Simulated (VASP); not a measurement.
A run of VASP 6.6.1 is set up as follows.

INCAR

```
PREC = Accurate
ENCUT = 520
EDIFF = 1E-6
ISMEAR = 0
SIGMA = 0.04
LREAL = False
LASPH = True
NELM = 120
ALGO = Normal
ISIF = 2
LWAVE = False
LCHARG = False
LDIPOL = True
IDIPOL = 3
DIPOL = 0.5 0.5 0.601
GGA = PE
IVDW = 13
NBANDS = 11
GGA_COMPAT = False
NELMDL = -8
```

File KPOINTS:

```
regular mesh
0
Gamma
  12 12 1
```

Contents of POSCAR:

```
SiC
1.0
    3.1593951481      0.0000000000      0.0000000000
   -1.5796975741      2.7361164589      0.0000000000
    0.0000000000      0.0000000000     18.2000000000
Si C
1 1
Direct
    0.0000000000      0.0000000000      0.6010739057
    0.6666666667      0.3333333333      0.6014732184
```

Potentials or basis: VASP PAW PBE potentials, release 64 (Si, C).

Run with:

```console
$ cat potpaw_PBE.64/Si/POTCAR potpaw_PBE.64/C/POTCAR > POTCAR
$ mpirun -np 1 vasp_std > vasp.out
```

(1) Estimate the dispersion energy per atom.

(2) Predict the band gap on the k mesh.

Answers

(1) -0.168 eV.

(2) 2.36 eV.

Timing: the PBE+D4 single point behind this (2 atoms in its input) needed 61 s on one MPI rank of Intel Xeon Platinum 8259CL (Skylake/Cascade Lake). The host was shared, so the time is rough.
